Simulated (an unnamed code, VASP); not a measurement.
# Two plane-wave programs on Bi

The input POSCAR:

```
Bi
1.0
    4.6751703087      0.0000000000      0.0000000000
   -2.3375851544      4.0488162543      0.0000000000
    0.0000000000      0.0000000000     11.8290000000
Bi
2
Direct
    0.3333333333      0.6666666667      0.2500000000
    0.6666666667      0.3333333333      0.7500000000
```

File INCAR.step1:

```
SYSTEM = Bi
PREC = Accurate ; ENCUT = 520
ISMEAR = 0 ; SIGMA = 0.15
LREAL = .False. ; LASPH = .True.
NELM = 100 ; NBANDS = 22
GGA = PE ; ALGO = Normal
EDIFF = 1E-4 ; LWAVE = .True.
LCHARG = .False.
```

INCAR.step2

```
SYSTEM = Bi
PREC = Accurate ; ENCUT = 520
EDIFF = 1E-7 ; ISMEAR = 0
SIGMA = 0.15 ; LREAL = .False.
LASPH = .True. ; NELM = 100
ALGO = Normal ; ISIF = 2
LWAVE = .False. ; LCHARG = .False.
METAGGA = R2SCAN ; LMIXTAU = .True.
NBANDS = 22 ; ISTART = 1
```

The input KPOINTS:

```
regular mesh
0
Gamma
  12 12 4
  0 0 0
```

Input for the unnamed code:

```yaml
crystal:
  lattice:
    - [4.6751703087, 0.0, 0.0]
    - [-2.3375851544, 4.0488162543, 0.0]
    - [0.0, 0.0, 11.829]
  atoms:
    - { symbol: Bi, position: [0.3333333333, 0.6666666667, 0.25] }
    - { symbol: Bi, position: [0.6666666667, 0.3333333333, 0.75] }
basis:
  ecutwfc: 500
kpoints:
  mp_grid: { grid: [12, 12, 4] }
hamiltonian:
  xc: r2scan
scf:
  occupations: { method: gaussian, width: 0.15 }
output:
  forces: true
  stress: true
  eigenvalues: true
```

Change from the starting cell: strain +0.030 along x and y, +0.000 along z, atoms carried along.

Alike in both runs: task single point; functional r2SCAN; k mesh 12 × 12 × 4; occupations gaussian, width 0.15 eV; no spin polarisation.

```csv
,VASP,unnamed code
version,VASP 6.6.1,unnamed code
potentials or method,"VASP PAW PBE potentials, release 64 (Bi_d)","scalar-relativistic, plane waves, PAW"
plane-wave cutoff (eV),520,500
valence electrons in the cell,30,30
```

```tsv
	VASP	unnamed code	unnamed code less VASP
gap on the k mesh at the Fermi level (eV)	none	none	-
pressure (GPa)	-3.1	-3.1	+0.02
traceless stress, the component that is largest in VASP (GPa)	2.64	2.64	0.000
```

VASP's potentials were made for PBE, not for r2SCAN. A gap of «none» marks a metal or a gap that the smearing closes.

Spin-orbit coupling is off throughout.

How long it took:

- unnamed code: 30 s of wall time on 1 thread of an Arm Neoverse V2, started by `dft run input.yaml --threads 1 --pin off --max-ram 2560MiB --backend cpu --events-out ev --progress --plain --runs-dir out`.

Each run was timed once on a host shared with other jobs, which can slow it. A time includes anything else that the run computed. The unnamed code was a development build. These times show the scale of the cost.
